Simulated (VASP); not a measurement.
# ScV (Cmcm) in VASP: single point with r2SCAN

Aim: the single point of ScV with r2SCAN.

All numbers are computed with VASP 6.6.1; they aren't measurements. Logs are shortened: lines on timing, memory, paths and dates and some standing lists are left out, and cuts for length are marked.

### Step 1. The cell of the first run

Symmetry: Cmcm, No. 63, orthorhombic system. The conventional cell has a = 4.732 Å, b = 9.228 Å, c = 2.864 Å, α = 90.00°, β = 90.00°, γ = 90.00°. Within 3.3 Å of Sc (site symmetry m2m) lie 7 V at 2.48 to 3.18 Å and 4 Sc at 2.86 to 2.90 Å. Within 3.0 Å of V (site symmetry m2m) lie 4 V at 2.26 to 2.86 Å and 5 Sc at 2.48 to 2.79 Å.

### Step 2. Single point, r2SCAN

The input, POSCAR:

```
ScV
1.0
    4.7316904442      0.0000002422      0.0000000000
    2.3658454582     -4.6140637402      0.0000000000
    0.0000000000      0.0000000000     -2.8638711813
Sc V
2 2
Direct
    0.1364057729      0.7271884542      0.7500000000
    0.8635942271      0.2728115458      0.2500000000
    0.4054758210      0.1890483579      0.7500000000
    0.5945241790      0.8109516421      0.2500000000
```

The input, INCAR.step1:

```
SYSTEM = ScV
PREC = Accurate ; ENCUT = 520
ISMEAR = -1 ; SIGMA = 0.05
LREAL = .FALSE. ; LASPH = .TRUE.
NELM = 80 ; NBANDS = 32
GGA = PE ; ALGO = Normal
EDIFF = 1E-4 ; LWAVE = .TRUE.
LCHARG = .FALSE.
```

The input, INCAR.step2:

```
SYSTEM = ScV
PREC = Accurate ; ENCUT = 520
EDIFF = 1E-6 ; ISMEAR = -1
SIGMA = 0.05 ; LREAL = .FALSE.
LASPH = .TRUE. ; NELM = 80
ALGO = Normal ; ISIF = 2
LWAVE = .FALSE. ; LCHARG = .TRUE.
METAGGA = R2SCAN ; LMIXTAU = .TRUE.
LELF = .TRUE. ; LVHAR = .TRUE.
NBANDS = 32 ; ISTART = 1
```

The input, KPOINTS:

```
regular mesh
0
G
  6 6 6
  0 0 0
```

Potentials or basis: VASP PAW PBE potentials, release 64 (Sc_sv, V_sv).

On the command line:

```console
$ cat potpaw_PBE.64/Sc_sv/POTCAR potpaw_PBE.64/V_sv/POTCAR > POTCAR
$ cp INCAR.step1 INCAR
$ mpirun -np 1 vasp_std > vasp.out
$ cp INCAR.step2 INCAR
$ mpirun -np 1 vasp_std > vasp.out
```

OUTCAR:

```text
SYSTEM = ScV
   PREC = Accurate
   ENCUT = 520
   EDIFF = 1E-6
   ISMEAR = -1
   LREAL = .FALSE.
   LASPH = .TRUE.
   NELM = 80
   ISIF = 2
   METAGGA = R2SCAN
   ISTART = 1

 ion  position               nearest neighbor table
   1  0.136  0.727  0.750-   3 2.48   4 2.79   4 2.79   4 2.79   4 2.79   2 2.90   2 2.90
   2  0.864  0.273  0.250-   4 2.48   3 2.79   3 2.79   3 2.79   3 2.79   1 2.90   1 2.90
   3  0.405  0.189  0.750-   4 2.26   4 2.26   1 2.48   2 2.79   2 2.79   2 2.79   2 2.79
   4  0.595  0.811  0.250-   3 2.26   3 2.26   2 2.48   1 2.79   1 2.79   1 2.79   1 2.79

  LATTYP: Found a base centered orthorhombic cell.
 ALAT       =     4.7316904442
 B/A-ratio  =     1.9502813701
 C/A-ratio  =     0.6052532842

  Lattice vectors:

 A1 = (   2.3658449860,   4.6140639824,   0.0000000000)
 A2 = (   2.3658454582,  -4.6140637402,   0.0000000000)
 A3 = (   0.0000000000,   0.0000000000,  -2.8638711813)

Analysis of symmetry for initial positions (statically):
=====================================================================
 Subroutine PRICEL returns:
 Original cell was already a primitive cell.

 Routine SETGRP: Setting up the symmetry group for a
 base centered orthorhombic supercell.

 Subroutine GETGRP returns: Found  8 space group operations
 (whereof  4 operations were pure point group operations)
 out of a pool of  8 trial point group operations.

The static configuration has the point symmetry C_2h.
 The point group associated with its full space group is D_2h.

Analysis of symmetry for dynamics (positions and initial velocities):
=====================================================================
 Subroutine PRICEL returns:
 Original cell was already a primitive cell.

 Routine SETGRP: Setting up the symmetry group for a
 base centered orthorhombic supercell.

 Subroutine GETGRP returns: Found  8 space group operations
 (whereof  4 operations were pure point group operations)
 out of a pool of  8 trial point group operations.

The dynamic configuration has the point symmetry C_2h.
 The point group associated with its full space group is D_2h.

 Subroutine INISYM returns: Found  8 space group operations
 (whereof  4 operations are pure point group operations),
 and found     1 'primitive' translations

----------------------------------------------------------------------------------------

                                     Primitive cell

  volume of cell :      62.5250

  direct lattice vectors                    reciprocal lattice vectors
     4.731690444  0.000000242  0.000000000     0.211340954  0.108364354  0.000000000
     2.365845458 -4.614063740  0.000000000     0.000000011 -0.216728686  0.000000000
     0.000000000  0.000000000 -2.863871181     0.000000000  0.000000000 -0.349177717

  length of vectors
     4.731690444  5.185249168  2.863871181     0.237503331  0.216728686  0.349177717

  position of ions in fractional coordinates (direct lattice)
     0.136405773  0.727188454  0.750000000
     0.863594227  0.272811546  0.250000000
     0.405475821  0.189048358  0.750000000
     0.594524179  0.810951642  0.250000000

  ion indices of the primitive-cell ions
   primitive index   ion index
                 1           1
                 2           2
                 3           3
                 4           4

----------------------------------------------------------------------------------------

 KPOINTS: regular mesh

Automatic generation of k-mesh.
 Grid dimensions read from file:
 generate k-points for:    6    6    6

 Generating k-lattice:

  Cartesian coordinates                     Fractional coordinates (reciprocal lattice)
     0.035223492  0.018060726  0.000000000     0.166666667  0.000000000  0.000000000
     0.000000002 -0.036121448  0.000000000     0.000000000  0.166666667  0.000000000
     0.000000000  0.000000000 -0.058196286     0.000000000  0.000000000  0.166666667

  Length of vectors
     0.039583888  0.036121448  0.058196286

  Shift w.r.t. Gamma in fractional coordinates (k-lattice)
     0.000000000  0.000000000  0.000000000

 Subroutine IBZKPT returns following result:
 ===========================================

 Found     52 irreducible k-points:

 Following reciprocal coordinates:
            Coordinates               Weight
  0.000000  0.000000  0.000000      1.000000
  0.166667  0.000000  0.000000      4.000000
  0.333333  0.000000  0.000000      4.000000
  0.500000  0.000000  0.000000      2.000000
 -0.000000  0.166667  0.000000      2.000000
  0.333333  0.166667  0.000000      2.000000
[... 16 lines left out ...]
  0.000000  0.333333  0.166667      4.000000
 -0.333333  0.333333  0.166667      4.000000
 [... further k-points ...]
   k-points           NKPTS =     52   k-points in BZ     NKDIM =     52   number of bands    NBANDS=     32
   number of dos      NEDOS =    301   number of ions     NIONS =      4
   total plane-waves  NPLWV =  34560
   dimension x,y,z NGX =    36 NGY =   40 NGZ =   24
   dimension x,y,z NGXF=    72 NGYF=   80 NGZF=   48
   ions per type =               2   2
   NGX,Y,Z   is equivalent  to a cutoff of  12.65, 12.82, 13.93 a.u.
   NGXF,Y,Z  is equivalent  to a cutoff of  25.30, 25.65, 27.86 a.u.
 SYSTEM =  ScV
   PREC   = accura    normal or accurate (medium, high low for compatibility)
   ISTART =      1    job   : 0-new  1-cont  2-samecut
   ICHARG =      0    charge: 1-file 2-atom 10-const
   ISPIN  =      1    spin polarized calculation?
   LNONCOLLINEAR =      F non collinear calculations
   LSORBIT =      F    spin-orbit coupling
   LASPH  =      T    aspherical Exc in radial PAW
   ENCUT  =  520.0 eV  38.22 Ry    6.18 a.u.   8.80  9.64  5.32*2*pi/ulx,y,z
   NELM   =     80;   NELMIN=  2; NELMDL=  0     # of ELM steps
   EDIFF  = 0.1E-05   stopping-criterion for ELM
   LREAL  =      F    real-space projection
[... 7 lines left out ...]
   TEBEG  =    0.0;   TEEND  =   0.0 temperature during run
   PSTRESS=    0.0 pullay stress
   NELECT =      48.0000    total number of electrons
   NUPDOWN=      -1.0000    fix difference up-down
   EMIN   =  10.00;   EMAX   =-10.00  energy-range for DOS
   EFERMI =   0.00;   METHOD = LEGACY
   ISMEAR =    -1;   SIGMA  =   0.05  broadening in eV -4-tet -1-fermi 0-gaus
   EFERMI_NEDOS =   21; number of points for ismear=-14 and -15
   IALGO  =     38    algorithm
   IMIX   =      4    mixing-type and parameters
     AMIX     =   0.40;   BMIX     =  1.00
     AMIX_MAG =   1.60;   BMIX_MAG =  1.00
  volume/ion in A,a.u.               =      15.63       105.48
  Fermi-wavevector in a.u.,A,eV,Ry     =   1.499009  2.832715 30.572653  2.247027
  Thomas-Fermi vector in A             =   2.610694
   LORBIT       =      0    0 simple, 1 ext, 2 COOP (PROOUT), +10 PAW based schemes
   METAGGA = R2SCAN    functional components
   LHFCALC =     F    Hartree Fock is set to
   AEXX    =    0.0000 exact exchange contribution
   IVDW    =     0    specifies the selected vdW correction
   LEPSILON=     F    determine dielectric tensor
   LRPA    =     F    only Hartree local field effects (RPA)
 non-spin polarized calculation
  energy-cutoff  :      520.00
  volume of cell :       62.52
 maximum number of plane-waves:      1699
   NGX = 17   NGY = 19   NGZ = 11

 number of electron      48.0000002 magnetization

 Free energy of the ion-electron system (eV)
  ---------------------------------------------------
  ext. energy  EPLUGINS =         0.00000000
  ---------------------------------------------------
  free energy    TOTEN  =       -48.89617410 eV

  energy without entropy =      -48.86380863  energy(sigma->0) =      -48.87999136

 E-fermi :   7.5036     XC(G=0): -12.8821

 val. band max:        7.5027613157   @ k =   0.1667   0.0000   0.3333
 cond. band min:       7.5065969201   @ k =  -0.3333   0.1667   0.0000
 fundamental gap:      0.0038356044
 Fermi energy:         7.5035558182

 k-point     1 :       0.0000    0.0000    0.0000
  band No.  band energies     occupation
      1     -58.6494      2.00000
      2     -58.2690      2.00000
      3     -43.1190      2.00000
      4     -43.0122      2.00000
      5     -31.8423      2.00000
      6     -31.4518      2.00000
[... 24 lines left out ...]
     31      10.0374      0.00000
     32      11.1328      0.00000

 k-point     2 :       0.1667    0.0000    0.0000
  band No.  band energies     occupation
      1     -58.6492      2.00000
      2     -58.2691      2.00000
      3     -43.1171      2.00000
      4     -43.0151      2.00000
      5     -31.8407      2.00000
      6     -31.4515      2.00000
[... 24 lines left out ...]
     31      10.1601      0.00000
     32      10.7842      0.00000

 k-point     3 :       0.3333    0.0000    0.0000
  band No.  band energies     occupation
      1     -58.6488      2.00000
      2     -58.2693      2.00000
      3     -43.1130      2.00000
      4     -43.0214      2.00000
      5     -31.8374      2.00000
      6     -31.4509      2.00000
[... 24 lines left out ...]
     31      10.4737      0.00000
     32      10.5876      0.00000

 k-point     4 :       0.5000    0.0000    0.0000
  band No.  band energies     occupation
      1     -58.6486      2.00000
      2     -58.2694      2.00000
      3     -43.1108      2.00000
      4     -43.0248      2.00000
      5     -31.8358      2.00000
      6     -31.4506      2.00000
[... 24 lines left out ...]
     31      10.2464      0.00000
     32      10.3341      0.00000

 k-point     5 :      -0.0000    0.1667    0.0000
  band No.  band energies     occupation
      1     -58.6491      2.00000
      2     -58.2692      2.00000
      3     -43.1146      2.00000
      4     -43.0170      2.00000
      5     -31.8391      2.00000
      6     -31.4514      2.00000
[... 584 lines left out ...]
     31      10.4710      0.00000
     32      10.7924      0.00000

 k-point    22 :      -0.1667    0.1667    0.1667
  band No.  band energies     occupation
      1     -58.6161      2.00000
      2     -58.2872      2.00000
      3     -43.0803      2.00000
      4     -43.0044      2.00000
      5     -31.8408      2.00000
      6     -31.5808      2.00000
[... 24 lines left out ...]
     31      10.2485      0.00000
     32      10.5084      0.00000

 k-point    23 :       0.0000    0.3333    0.1667
  band No.  band energies     occupation
      1     -58.6158      2.00000
      2     -58.2875      2.00000
      3     -43.0755      2.00000
      4     -43.0089      2.00000
      5     -31.8384      2.00000
      6     -31.5800      2.00000
[... 24 lines left out ...]
     31      10.3509      0.00000
     32      10.5106      0.00000

 k-point    24 :      -0.3333    0.3333    0.1667
  band No.  band energies     occupation
      1     -58.6158      2.00000
      2     -58.2874      2.00000
      3     -43.0759      2.00000
      4     -43.0104      2.00000
      5     -31.8383      2.00000
      6     -31.5810      2.00000
[... 24 lines left out ...]
     31      10.5110      0.00000
     32      10.6495      0.00000

 [... further k-points ...]

------------------------ aborting loop because EDIFF is reached ----------------------------------------

  FORCE on cell =-STRESS in cart. coord.  units (eV):
  Direction    XX          YY          ZZ          XY          YZ          ZX
  --------------------------------------------------------------------------------------
  -------------------------------------------------------------------------------------
  Total        8.0623820      8.2988758      8.1848146     -0.0000000      0.0000000      0.0000000
  in kB      206.5953536    212.6554141    209.7326412     -0.0000003      0.0000000      0.0000000
  external PRESSURE =     209.6611363 kB  Pullay stress =       0.0000000 kB

 VOLUME and BASIS-vectors are now :
 -----------------------------------------------------------------------------
  energy-cutoff  :      520.00
  volume of cell :       62.52
      direct lattice vectors                 reciprocal lattice vectors
     4.731690444  0.000000242  0.000000000     0.211340954  0.108364354  0.000000000
     2.365845458 -4.614063740  0.000000000     0.000000011 -0.216728686  0.000000000
     0.000000000  0.000000000 -2.863871181     0.000000000  0.000000000 -0.349177717

 POSITION                                       TOTAL-FORCE (eV/Angst)
 -----------------------------------------------------------------------------------
      2.36585     -3.35529     -2.14790         0.000000     -0.003609      0.000000
      4.73169     -1.25877     -0.71597        -0.000000      0.003609     -0.000000
      2.36585     -0.87228     -2.14790         0.000000     -0.112440     -0.000000
      4.73169     -3.74178     -0.71597        -0.000000      0.112440     -0.000000
 -----------------------------------------------------------------------------------
    total drift:                                0.000000     -0.000000     -0.000000

  FREE ENERGIE OF THE ION-ELECTRON SYSTEM (eV)
  ---------------------------------------------------
  free  energy   TOTEN  =       -48.8961740961 eV

  energy  without entropy=      -48.8638086325  energy(sigma->0) =      -48.87999136
```

Wall time 6 min (1 thread of Oxide Virtual Turin-like, shared host); peak memory 0.21 GiB.

What came out:

```yaml
Free_energy: -48.8962 eV
Pressure: 21.0 GPa
Largest_force: 0.112 eV/Å
Band_gap_on_the_k_mesh: zero (bands 24 and 25 overlap by 1.02 eV)
```

Forces in eV/Å, atoms in the order of the input:
```
Sc   0.000 -0.004  0.000
Sc   0.000  0.004  0.000
V    0.000 -0.112  0.000
V    0.000  0.112  0.000
```

Stress tensor (GPa, compression positive):
```
20.66  0.00  0.00
 0.00 21.27  0.00
 0.00  0.00 20.97
```

Caveat: the k points lie up to 0.37 Å⁻¹ apart, too coarse for converged energies and pressures of a metal; the PAW data sets were made with another functional, which shifts forces and pressure a little.
